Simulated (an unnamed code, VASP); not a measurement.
## PbS: VASP beside the unnamed code

File INCAR:

```
ALGO = Normal
EDIFF = 1E-7
ENCUT = 520
GGA = PS
ISIF = 2
ISMEAR = 0
LASPH = T
LCHARG = F
LREAL = F
LWAVE = F
NBANDS = 17
NELM = 80
PREC = Accurate
SIGMA = 0.01
```

The input KPOINTS:

```
k-points
0
Gamma
  6 6 6
```

Contents of POSCAR:

```
PbS
1.0
    0.0000000000      2.9705683225      2.9705683225
    2.9705683225      0.0000000000      2.9705683225
    2.9705683225      2.9705683225      0.0000000000
Pb S
1 1
Direct
    0.0000000000      0.0000000000      0.0000000000
    0.5000000000      0.5000000000      0.5000000000
```

Input for the unnamed code:

```yaml
crystal:
  lattice:
    - [0.0, 2.9705683225, 2.9705683225]
    - [2.9705683225, 0.0, 2.9705683225]
    - [2.9705683225, 2.9705683225, 0.0]
  atoms:
    - { symbol: Pb, position: [0.0, 0.0, 0.0] }
    - { symbol: S, position: [0.5, 0.5, 0.5] }
kpoints:
  mp_grid: { grid: [6, 6, 6] }
hamiltonian:
  xc: pbesol
scf:
  occupations: { method: fixed }
  n_extra_bands: 4
output:
  forces: true
  stress: true
  eigenvalues: true
  write_density: true
  write_potential: true
  elf: true
  volumetric_format: npy
```

Alike in both runs: task single point; functional PBEsol; k mesh 6 × 6 × 6; no spin polarisation.

```csv
,VASP,unnamed code
version,VASP 6.6.1,unnamed code
potentials or method,"VASP PAW PBE potentials, release 64 (Pb_d, S)","plane waves, PAW"
plane-wave cutoff (eV),520,420
occupations,"gaussian, width 0.01 eV",fixed
valence electrons in the cell,20,20
```

```tsv
	VASP	unnamed code	unnamed code less VASP
gap on the k mesh at the Fermi level (eV)	0.27	0.27	-0.006
pressure (GPa)	-1.2	-1.1	+0.04
```

VASP's potentials were made for PBE, not for PBEsol.

Spin-orbit coupling is off throughout.

Time and hardware:

|  | VASP | unnamed code |
| --- | --- | --- |
| wall time | not given | 0.65 s |
| run on | 1 core | 4 threads |
| processor | Intel Xeon Platinum 8259CL (Skylake/Cascade Lake) | Arm Neoverse V2 |
| launch command | `mpirun -np 1 vasp_std > vasp.out` | `dft run input.yaml --threads 4 --pin off --max-ram 3686MiB --backend cpu --events-out ev --progress --plain --runs-dir out` |

Each time is that of a single run on a shared host, so it is rough. A time includes anything else that the run computed. The unnamed code was a development build. These times show the scale of the cost.
